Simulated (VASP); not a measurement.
# GaN (I-4m2) in VASP: a series of runs

The runs below take GaN through single point, with r2SCAN.

Everything below comes from runs of VASP 6.6.1. Logs are shortened: lines on timing, memory, paths and dates and some standing lists are left out, and cuts for length are marked.

## Step 1: The cell of the first run

Symmetry: I-4m2, No. 119, tetragonal system. Conventional cell: a = 3.577 Å, b = 3.577 Å, c = 3.577 Å, α = 90.00°, β = 90.00°, γ = 90.00°. Ga (site symmetry -4m2) has 4 N at 2.00 Å within 2.6 Å. Within 2.6 Å of N (site symmetry -4m2) lie 4 Ga at 2.00 Å.

## Step 2: Single point, r2SCAN

The input, POSCAR:

```
GaN
1.0
    0.0000000000      2.5295962468      1.7884245465
    2.5295962468      0.0000000000      1.7884245465
    2.5295962468      2.5295962468      0.0000000000
Ga N
1 1
Direct
    0.0000000000      0.0000000000      0.0000000000
    0.7500000000      0.7500000000      0.7500000000
```

The input, INCAR.step1:

```
SYSTEM = GaN
PREC = Accurate
ENCUT = 520
ISMEAR = 0
SIGMA = 0.05
LREAL = .False.
LASPH = .True.
NELM = 100
NBANDS = 16
GGA = PE
ALGO = Normal
EDIFF = 1E-4
LWAVE = .True.
LCHARG = .False.
```

The input, INCAR.step2:

```
SYSTEM = GaN
PREC = Accurate
ENCUT = 520
EDIFF = 1E-6
ISMEAR = 0
SIGMA = 0.05
LREAL = .False.
LASPH = .True.
NELM = 100
ALGO = Normal
ISIF = 2
LWAVE = .False.
LCHARG = .False.
METAGGA = R2SCAN
LMIXTAU = .True.
NBANDS = 16
ISTART = 1
```

The input, KPOINTS:

```
regular mesh
0
Gamma
  12 12 12
  0 0 0
```

Potentials or basis: VASP PAW PBE potentials, release 64 (Ga_d, N).

Started as:

```
> cat potpaw_PBE.64/Ga_d/POTCAR potpaw_PBE.64/N/POTCAR > POTCAR
> cp INCAR.step1 INCAR
> mpirun -np 1 vasp_std > vasp.out
> cp INCAR.step2 INCAR
> mpirun -np 1 vasp_std > vasp.out
```

OUTCAR:

```text
SYSTEM = GaN
   PREC = Accurate
   ENCUT = 520
   EDIFF = 1E-6
   ISMEAR = 0
   LREAL = .False.
   LASPH = .True.
   NELM = 100
   ISIF = 2
   METAGGA = R2SCAN
   ISTART = 1

 ion  position               nearest neighbor table
   1  0.000  0.000  0.000-   2 2.00   2 2.00   2 2.00   2 2.00
   2  0.750  0.750  0.750-   1 2.00   1 2.00   1 2.00   1 2.00

  LATTYP: Found a body centered tetragonal cell.
 ALAT       =     3.5773893196
 C/A-ratio  =     0.9998489886

  Lattice vectors:

 A1 = (   0.0000000000,  -2.5295962468,  -1.7884245465)
 A2 = (   0.0000000000,   2.5295962468,  -1.7884245465)
 A3 = (   2.5295962468,   0.0000000000,   1.7884245465)

Analysis of symmetry for initial positions (statically):
=====================================================================
 Subroutine PRICEL returns:
 Original cell was already a primitive cell.

 Routine SETGRP: Setting up the symmetry group for a
 body centered tetragonal supercell.

 Subroutine GETGRP returns: Found  8 space group operations
 (whereof  8 operations were pure point group operations)
 out of a pool of 16 trial point group operations.

The static configuration has the point symmetry D_2d.

Analysis of symmetry for dynamics (positions and initial velocities):
=====================================================================
 Subroutine PRICEL returns:
 Original cell was already a primitive cell.

 Routine SETGRP: Setting up the symmetry group for a
 body centered tetragonal supercell.

 Subroutine GETGRP returns: Found  8 space group operations
 (whereof  8 operations were pure point group operations)
 out of a pool of 16 trial point group operations.

The dynamic configuration has the point symmetry D_2d.

 Subroutine INISYM returns: Found  8 space group operations
 (whereof  8 operations are pure point group operations),
 and found     1 'primitive' translations

----------------------------------------------------------------------------------------

                                     Primitive cell

  volume of cell :      22.8877

  direct lattice vectors                    reciprocal lattice vectors
     0.000000000  2.529596247  1.788424546    -0.197660002  0.197660002  0.279575675
     2.529596247  0.000000000  1.788424546     0.197660002 -0.197660002  0.279575675
     2.529596247  2.529596247  0.000000000     0.197660002  0.197660002 -0.279575675

  length of vectors
     3.097954088  3.097954088  3.577389320     0.395349859  0.395349859  0.395349859
[... 80 lines left out ...]
   NELM   =    100;   NELMIN=  2; NELMDL=  0     # of ELM steps
   EDIFF  = 0.1E-05   stopping-criterion for ELM
   LREAL  =      F    real-space projection
   EDIFFG = 0.1E-04   stopping-criterion for IOM
   NSW    =      0    number of steps for IOM
   IBRION =     -1    ionic relax: 0-MD 1-quasi-New 2-CG
   NFREE  =      0    steps in history (QN), initial steepest desc. (CG)
   ISIF   =      2    stress and relaxation
   ISYM   =      2    0-nonsym 1-usesym 2-fastsym
   POTIM  = 0.5000    time-step for ionic-motion
   TEBEG  =    0.0;   TEEND  =   0.0 temperature during run
   PSTRESS=    0.0 pullay stress
   NELECT =      18.0000    total number of electrons
   NUPDOWN=      -1.0000    fix difference up-down
   EMIN   =  10.00;   EMAX   =-10.00  energy-range for DOS
   EFERMI =   0.00;   METHOD = LEGACY
   ISMEAR =     0;   SIGMA  =   0.05  broadening in eV -4-tet -1-fermi 0-gaus
   EFERMI_NEDOS =   21; number of points for ismear=-14 and -15
   IALGO  =     38    algorithm
   IMIX   =      4    mixing-type and parameters
     AMIX     =   0.40;   BMIX     =  1.00
     AMIX_MAG =   1.60;   BMIX_MAG =  1.00
  volume/ion in A,a.u.               =      11.44        77.23
  Fermi-wavevector in a.u.,A,eV,Ry     =   1.511117  2.855596 31.068543  2.283473
  Thomas-Fermi vector in A             =   2.621216
   LORBIT       =      0    0 simple, 1 ext, 2 COOP (PROOUT), +10 PAW based schemes
   METAGGA = R2SCAN    functional components
   LHFCALC =     F    Hartree Fock is set to
   AEXX    =    0.0000 exact exchange contribution
   IVDW    =     0    specifies the selected vdW correction
   LEPSILON=     F    determine dielectric tensor
   LRPA    =     F    only Hartree local field effects (RPA)
 non-spin polarized calculation
 Gauss-broadening in eV      SIGMA  =   0.05
  energy-cutoff  :      520.00
  volume of cell :       22.89
 maximum number of plane-waves:       632
   NGX = 11   NGY = 11   NGZ = 13

 number of electron      17.9999996 magnetization

 Free energy of the ion-electron system (eV)
  ---------------------------------------------------
  ext. energy  EPLUGINS =         0.00000000
  ---------------------------------------------------
  free energy    TOTEN  =       -21.40509980 eV

  energy without entropy =      -21.40509980  energy(sigma->0) =      -21.40509980

 E-fermi :   5.9859     XC(G=0): -12.7272

 val. band max:        5.7380444038   @ k =   0.0000   0.0000   0.0000
 cond. band min:       6.9041993319   @ k =   0.0000   0.0000   0.0000
 fundamental gap:      1.1661549281
 Fermi energy:         5.9858528879

 k-point     1 :       0.0000    0.0000    0.0000
  band No.  band energies     occupation
      1     -11.4704      2.00000
      2      -8.9787      2.00000
      3      -8.9785      2.00000
      4      -8.7561      2.00000
      5      -8.6933      2.00000
      6      -8.6857      2.00000
[... 433 lines left out ...]
      3      -8.8217      2.00000
      4      -8.7604      2.00000
      5      -8.5551      2.00000
      6      -7.3473      2.00000
[... 8 lines left out ...]
     15      25.0066      0.00000
     16      25.7270      0.00000

 [... further k-points ...]

------------------------ aborting loop because EDIFF is reached ----------------------------------------

  FORCE on cell =-STRESS in cart. coord.  units (eV):
  Direction    XX          YY          ZZ          XY          YZ          ZX
  --------------------------------------------------------------------------------------
  -------------------------------------------------------------------------------------
  Total       -2.4963915     -2.4963915      1.3969410      0.0000000      0.0000000      0.0000000
  in kB     -174.7512303   -174.7512303     97.7880107      0.0000000      0.0000000      0.0000000
  external PRESSURE =     -83.9048166 kB  Pullay stress =       0.0000000 kB

 VOLUME and BASIS-vectors are now :
 -----------------------------------------------------------------------------
  energy-cutoff  :      520.00
  volume of cell :       22.89
      direct lattice vectors                 reciprocal lattice vectors
     0.000000000  2.529596247  1.788424546    -0.197660002  0.197660002  0.279575675
     2.529596247  0.000000000  1.788424546     0.197660002 -0.197660002  0.279575675
     2.529596247  2.529596247  0.000000000     0.197660002  0.197660002 -0.279575675

 POSITION                                       TOTAL-FORCE (eV/Angst)
 -----------------------------------------------------------------------------------
      0.00000      0.00000      0.00000         0.000000      0.000000      0.000000
      3.79439      3.79439      2.68264         0.000000      0.000000      0.000000
 -----------------------------------------------------------------------------------
    total drift:                               -0.000035     -0.000035      0.000138

  FREE ENERGIE OF THE ION-ELECTRON SYSTEM (eV)
  ---------------------------------------------------
  free  energy   TOTEN  =       -21.4050997978 eV

  energy  without entropy=      -21.4050997978  energy(sigma->0) =      -21.40509980
```

Wall time 3.3 min (1 thread of AMD EPYC 7R32 (Zen 2), shared host); peak memory 0.16 GiB.

Results:

- Free energy: -21.4051 eV
- Pressure: -8.4 GPa
- Band gap on the k mesh: 1.17 eV

Caveat: the stress differs along the axes, from -17 to 10 GPa; the PAW data sets were made with another functional, which shifts forces and pressure a little.

## Step 3: Single point, r2SCAN

The input, POSCAR:

```
GaN
1.0
    0.0000000000      2.0077418716      2.8389470065
    2.0077418716      0.0000000000      2.8389470065
    2.0077418716      2.0077418716      0.0000000000
Ga N
1 1
Direct
    0.0000000000      0.0000000000      0.0000000000
    0.7500000000      0.7500000000      0.7500000000
```

The input, INCAR.step1:

```
PREC = Accurate ; ENCUT = 520
ISMEAR = 0 ; SIGMA = 0.05
LREAL = False ; LASPH = True
NELM = 80 ; NBANDS = 16
GGA = PE ; ALGO = Normal
EDIFF = 1E-4 ; LWAVE = True
LCHARG = False
```

The input, INCAR.step2:

```
PREC = Accurate ; ENCUT = 520
EDIFF = 1E-7 ; ISMEAR = 0
SIGMA = 0.05 ; LREAL = False
LASPH = True ; NELM = 80
ALGO = Normal ; ISIF = 2
LWAVE = False ; LCHARG = False
METAGGA = R2SCAN ; LMIXTAU = True
NBANDS = 16 ; ISTART = 1
```

The input, KPOINTS:

```
regular mesh
0
Gamma
  12 12 12
```

Potentials or basis: VASP PAW PBE potentials, release 64 (Ga_d, N).

Started as:

```
> cat potpaw_PBE.64/Ga_d/POTCAR potpaw_PBE.64/N/POTCAR > POTCAR
> cp INCAR.step1 INCAR
> mpirun -np 1 vasp_std > vasp.out
> cp INCAR.step2 INCAR
> mpirun -np 1 vasp_std > vasp.out
```

Wall time 5.5 min (1 thread of AMD EPYC 7R32 (Zen 2), shared host); peak memory 0.17 GiB.

The run converged. Its results:

- Free energy: -20.6815 eV
- Pressure: -4.7 GPa
- Band gap on the k mesh: zero (bands 9 and 10 overlap by 0.08 eV)

Stress tensor (GPa, compression positive):
```
 24.45   0.00   0.00
  0.00  24.45   0.00
  0.00   0.00 -62.92
```

Levels at points of the mesh, in eV from the Fermi level:
```tsv
k point	band 6	band 7	band 8	band 9	band 10	band 11	band 12	band 13
(0.00, 0.00, 0.00)	-15.08	-2.96	-0.18	-0.12	-0.12	10.26	10.26	10.65
(0.50, 0.00, 0.00)	-13.73	-7.91	-3.45	-0.26	1.36	7.88	11.18	13.02
(0.50, 0.50, 0.00)	-14.47	-9.68	-1.61	-1.61	5.15	7.02	11.24	14.37
(0.50, 0.00, 0.50)	-12.73	-5.69	-4.19	-4.04	2.21	4.56	8.82	11.47
```

Caveat: the stress differs along the axes, from -63 to 24 GPa; semilocal functionals underestimate gaps, and a narrow one can read as zero; the PAW data sets were made with another functional, which shifts forces and pressure a little.

## Step 4: Single point, r2SCAN

The input, POSCAR:

```
GaN
1.0
    0.0000000000      2.3789466584      2.0221046597
    2.3789466584      0.0000000000      2.0221046597
    2.3789466584      2.3789466584      0.0000000000
Ga N
1 1
Direct
    0.0000000000      0.0000000000      0.0000000000
    0.7500000000      0.7500000000      0.7500000000
```

The input, INCAR.step1:

```
  ALGO = Normal
  EDIFF = 1E-4
  ENCUT = 520
  GGA = PE
  ISMEAR = 0
  LASPH = True
  LCHARG = False
  LREAL = False
  LWAVE = True
  NBANDS = 16
  NELM = 60
  PREC = Accurate
  SIGMA = 0.05
```

The input, INCAR.step2:

```
  ALGO = Normal
  EDIFF = 1E-6
  ENCUT = 520
  ISIF = 2
  ISMEAR = 0
  ISTART = 1
  LASPH = True
  LCHARG = False
  LMIXTAU = True
  LREAL = False
  LWAVE = False
  METAGGA = R2SCAN
  NBANDS = 16
  NELM = 60
  PREC = Accurate
  SIGMA = 0.05
```

The input, KPOINTS:

```
k-points
0
Gamma
  12 12 12
```

Started as:

```
> cat potpaw_PBE.64/Ga_d/POTCAR potpaw_PBE.64/N/POTCAR > POTCAR
> cp INCAR.step1 INCAR
> mpirun -np 1 vasp_std > vasp.out
> cp INCAR.step2 INCAR
> mpirun -np 1 vasp_std > vasp.out
```

Run time: 4 min. Hardware: 1 thread of AMD EPYC 7R32 (Zen 2), shared host; peak memory 0.16 GiB.

Results (log left out):

```
Free energy            : -21.7690 eV
Pressure               : -2.1 GPa
Band gap on the k mesh : 1.69 eV
```

Stress tensor (GPa, compression positive):
```
-7.00  0.00  0.00
 0.00 -7.00  0.00
 0.00  0.00  7.80
```

Levels at points of the mesh, in eV from the valence-band top:
| k point | band 6 | band 7 | band 8 | band 9 | band 10 | band 11 | band 12 | band 13 |
| --- | --- | --- | --- | --- | --- | --- | --- | --- |
| (0.00, 0.00, 0.00) | -13.91 | -0.57 | -0.57 | 0.00 | 1.69 | 10.49 | 10.98 | 10.98 |
| (0.50, 0.00, 0.00) | -12.77 | -7.44 | -1.89 | -0.86 | 4.27 | 9.22 | 9.50 | 12.46 |
| (0.50, 0.50, 0.00) | -11.84 | -5.35 | -3.90 | -3.90 | 2.98 | 4.99 | 13.79 | 13.94 |
| (0.50, 0.00, 0.50) | -12.67 | -7.11 | -2.67 | -2.53 | 3.88 | 7.84 | 11.35 | 12.97 |

Caveat: the stress differs along the axes, from -7 to 8 GPa; the PAW data sets were made with another functional, which shifts forces and pressure a little.

## Step 5: Single point, r2SCAN

The input, POSCAR:

```
GaN
1.0
    0.0000000000      2.1206252628      2.5447503153
    2.1206252628      0.0000000000      2.5447503153
    2.1206252628      2.1206252628      0.0000000000
Ga N
1 1
Direct
    0.0000000000      0.0000000000      0.0000000000
    0.7500000000      0.7500000000      0.7500000000
```

The input, INCAR.step1:

```
  PREC = Accurate
  ENCUT = 520
  ISMEAR = 0
  SIGMA = 0.05
  LREAL = F
  LASPH = T
  NELM = 100
  NBANDS = 16
  GGA = PE
  ALGO = Normal
  EDIFF = 1E-4
  LWAVE = T
  LCHARG = F
```

The input, INCAR.step2:

```
  PREC = Accurate
  ENCUT = 520
  EDIFF = 1E-6
  ISMEAR = 0
  SIGMA = 0.05
  LREAL = F
  LASPH = T
  NELM = 100
  ALGO = Normal
  ISIF = 2
  LWAVE = F
  LCHARG = T
  METAGGA = R2SCAN
  LMIXTAU = T
  LELF = T
  LVHAR = T
  NBANDS = 16
  ISTART = 1
```

The input, KPOINTS:

```
regular mesh
0
Gamma
  12 12 12
```

Started as:

```
> cat potpaw_PBE.64/Ga_d/POTCAR potpaw_PBE.64/N/POTCAR > POTCAR
> cp INCAR.step1 INCAR
> mpirun -np 1 vasp_std > vasp.out
> cp INCAR.step2 INCAR
> mpirun -np 1 vasp_std > vasp.out
```

It took 4.8 min on 1 thread of AMD EPYC 7R32 (Zen 2), shared host; peak memory 0.17 GiB.

It converged, with:

| Property | Result |
| --- | --- |
| Free energy | -21.6247 eV |
| Pressure | -2.0 GPa |
| Band gap on the k mesh | 1.52 eV |

Stress tensor (GPa, compression positive):
```
  9.81   0.00   0.00
  0.00   9.81   0.00
  0.00   0.00 -25.72
```

Levels at points of the mesh, in eV from the valence-band top:
```tsv
k point	band 7	band 8	band 9	band 10	band 11	band 12
(0.00, 0.00, 0.00)	-1.19	0.00	0.00	1.52	10.63	10.63
(0.50, 0.00, 0.00)	-7.44	-2.14	-0.55	3.84	9.06	10.55
(0.50, 0.50, 0.00)	-7.89	-2.10	-2.10	4.48	8.43	10.88
(0.50, 0.00, 0.50)	-5.84	-3.47	-3.45	3.09	5.93	11.86
```

Caveat: the stress differs along the axes, from -26 to 10 GPa; the PAW data sets were made with another functional, which shifts forces and pressure a little.

[end of part 1 of 2]

The gap in the log of VASP goes by the Fermi energy; the results here count the filled bands.